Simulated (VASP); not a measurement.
Set up this calculation in VASP 6.6.1, as the native input.

```yaml
Task: single point
Functional: PBE
Potentials_or_basis: VASP PAW PBE potentials, release 64 (Li_sv, Ge_d, N)
Cutoff: 520 eV
k_mesh: 3 × 3 × 1
Occupations: gaussian, width 0.01 eV
Spin: no spin polarisation
Dipole_correction: no
Further_INCAR_settings: ALGO = Normal; EDIFF = 1e-06; NBANDS = 31
```

The structure of LiGeN lies in POSCAR:

```
LiGeN
1.0
    3.0124090000      0.0000000000      0.0000000000
   -1.5062040000      2.6088220000      0.0000000000
    0.0000000000      0.0000000000      9.4194590000
Li Ge N
2 2 2
Direct
    0.6849754955      0.3159740297      0.7325975940
    0.3204483190      0.6564989869      0.2317950532
   -0.0022214052      0.0020948152      0.4995773112
    0.0053340736      0.0014044653      0.9991452800
    0.3324221243      0.6582929000      0.5922093827
    0.6487511652      0.3372012349      0.1114521545
```

These files were run (other wordings do the same):

INCAR

```
SYSTEM = LiGeN
ALGO = Normal ; EDIFF = 1E-6
ENCUT = 520 ; GGA = PE
ISIF = 2 ; ISMEAR = 0
LASPH = .True. ; LCHARG = .False.
LREAL = .False. ; LWAVE = .False.
NBANDS = 31 ; NELM = 80
PREC = Accurate ; SIGMA = 0.01
```

KPOINTS

```
k-points
0
Gamma
  3 3 1
  0 0 0
```

Potentials or basis: VASP PAW PBE potentials, release 64 (Li_sv, Ge_d, N).

Launch:

```console
$ cat potpaw_PBE.64/Li_sv/POTCAR potpaw_PBE.64/Ge_d/POTCAR potpaw_PBE.64/N/POTCAR > POTCAR
$ mpirun -np 1 vasp_std > vasp.out
```

It gave:

```json
{
 "Largest force": "2.158 eV/Å",
 "Band gap on the k mesh": "2.07 eV, indirect (least direct gap 2.10 eV)"
}
```

Caveat: the k points lie up to 0.80 Å⁻¹ apart; forces of over 1 eV/Å act on the atoms, so gaps and moduli don't describe the material at rest.

Wall time 12 s on 1 thread of AMD EPYC 9R45 96-Core Processor (Zen 5) (shared host), peak memory 0.16 GiB.
